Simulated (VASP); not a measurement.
A run of VASP 6.6.1 is set up as follows.

File INCAR:

```
ALGO = Normal
EDIFF = 1E-6
ENCUT = 520
GGA = PE
ISIF = 2
ISMEAR = 0
LASPH = True
LCHARG = True
LELF = True
LREAL = False
LVHAR = True
LWAVE = False
NBANDS = 36
NELM = 80
PREC = Accurate
SIGMA = 0.15
```

The input KPOINTS:

```
k-points
0
Gamma
  10 10 10
```

The input POSCAR:

```
CoSi
1.0
    5.0954764193      0.0000000000      0.0000000000
    0.0000000000      3.7662217013      0.0000000000
    0.0000000000      0.0000000000      4.4308490603
Co Si
4 4
Direct
    0.1450189116      0.1450189116      0.1450189116
    0.3549810884      0.8549810884      0.6450189116
    0.6450189116      0.3549810884      0.8549810884
    0.8549810884      0.6450189116      0.3549810884
    0.8431597103      0.8431597103      0.8431597103
    0.6568402897      0.1568402897      0.3431597103
    0.3431597103      0.6568402897      0.1568402897
    0.1568402897      0.3431597103      0.6568402897
```

Potentials or basis: VASP PAW PBE potentials, release 64 (Co, Si).

Launch:

```bash
$ cat potpaw_PBE.64/Co/POTCAR potpaw_PBE.64/Si/POTCAR > POTCAR
$ mpirun -np 1 vasp_std > vasp.out
```

Predict the pressure.

20.2 GPa.

Predict the band gap on the k mesh.

zero (bands 26 and 27 overlap by 0.75 eV).

Predict the largest force.

0.980 eV/Å.

Stress tensor (GPa, compression positive):
```
-3.70  0.00  0.00
 0.00 59.72  0.00
 0.00  0.00  4.53
```

Caveat: the cell differs from its parent crystal (strain +0.1500 x Voigt [1, -1, 0, 0, 0, 0]); the stress differs along the axes, from -4 to 60 GPa; the run has no spin polarisation. Spin polarisation is off, so any magnetic state and its effect on volume and gap are missing.

The PBE single point behind this (8 atoms in its input) took 5.4 min on one MPI rank of Intel Xeon 6975P-C (Granite Rapids). The host was shared, so the time is rough.
